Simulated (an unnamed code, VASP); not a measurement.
**KScS2 in VASP and in the unnamed code**

POSCAR

```
KScS2
1.0
    3.8221979344      0.0000000000      0.0000000000
    0.0000000000      4.0352596435      0.0000000000
    0.0000000000      0.0000000000      5.4654928286
K S Sc
1 2 1
Direct
    0.0000000000      0.0000000000      0.0000000000
    0.0000000000      0.0000000000      0.5000000000
    0.5000000000      0.5000000000      0.0000000000
    0.5000000000      0.5000000000      0.5000000000
```

Contents of INCAR.step1:

```
PREC = Accurate ; ENCUT = 520
EDIFF = 1E-5 ; ISMEAR = -1
SIGMA = 0.02 ; LREAL = F
LASPH = T ; NELM = 80
ALGO = Normal ; ISIF = 2
LWAVE = T ; LCHARG = F
GGA = PE ; NBANDS = 24
KPAR = 2
```

The input INCAR.step2:

```
PREC = Accurate ; ENCUT = 520
EDIFF = 1E-7 ; ISMEAR = -1
SIGMA = 0.02 ; LREAL = F
LASPH = T ; NELM = 80
ALGO = Normal ; ISIF = 2
LWAVE = F ; LCHARG = F
GGA = PE ; LHFCALC = T
HFSCREEN = 0.2079 ; PRECFOCK = Normal
ISTART = 1 ; NBANDS = 24
KPAR = 2
```

The input KPOINTS:

```
Automatic mesh
0
Gamma
  4 4 4
```

Input for the unnamed code:

```yaml
crystal:
  lattice:
    - [3.8221979344, 0.0, 0.0]
    - [0.0, 4.0352596435, 0.0]
    - [0.0, 0.0, 5.4654928286]
  atoms:
    - { symbol: K, position: [0.0, 0.0, 0.0] }
    - { symbol: S, position: [0.0, 0.0, 0.5] }
    - { symbol: Sc, position: [0.5, 0.5, 0.5] }
    - { symbol: S, position: [0.5, 0.5, 0.0] }
kpoints:
  mp_grid: { grid: [4, 4, 4] }
  band_path:
    path:
      - [0.0, 0.0, 0.0]
      - [0.0, 0.5, 0.0]
      - [0.5, 0.5, 0.0]
      - [0.0, 0.0, 0.5]
      - [0.0, 0.5, 0.5]
      - [0.5, 0.5, 0.5]
      - [0.0, -0.08724, -0.017741]
      - [0.0, -0.001628, 0.230469]
    npoints: 1
hamiltonian:
  xc: hse06
scf:
  occupations: { method: fermi_dirac, width: 0.02 }
  n_extra_bands: 5
output:
  forces: true
  stress: true
  eigenvalues: true
  write_density: true
  write_potential: true
  elf: true
  volumetric_format: npy
```

Change from the starting cell: uniaxial_x strain -5.3%.

Alike in both runs: task single point; functional HSE06; k mesh 4 × 4 × 4; occupations fermi-dirac, width 0.02 eV; no spin polarisation.

```csv
,VASP,unnamed code
version,VASP 6.6.1,unnamed code
potentials or method,"VASP PAW PBE potentials, release 64 (K_sv, S, Sc_sv)","plane waves, PAW"
plane-wave cutoff (eV),520,420
valence electrons in the cell,32,32
```

VASP gave:

| Item | Value |
| --- | --- |
| pressure (GPa) | 3.4 |

What did the unnamed code give for the same quantities?

Pressure (GPa): 3.1.

The unnamed code's warnings: stress exchange threshold loose, stress scf threshold loose.

Run times:

|  | VASP | unnamed code |
| --- | --- | --- |
| wall time | not given | 36 s |
| run on | 2 cores (one MPI rank each) | 4 threads |
| processor | Intel Xeon Platinum 8259CL (Skylake/Cascade Lake) | Arm Neoverse V2 |
| launch command | `mpirun -np 2 vasp_std > vasp.out` | `dft run input.yaml --threads 4 --pin off --max-ram 3686MiB --backend cpu --events-out ev --progress --plain --runs-dir out` |

Each run was timed once on a shared host, so it is rough. A run may also have computed things that aren't shown. The unnamed code was a development build. These times show the scale of the cost.
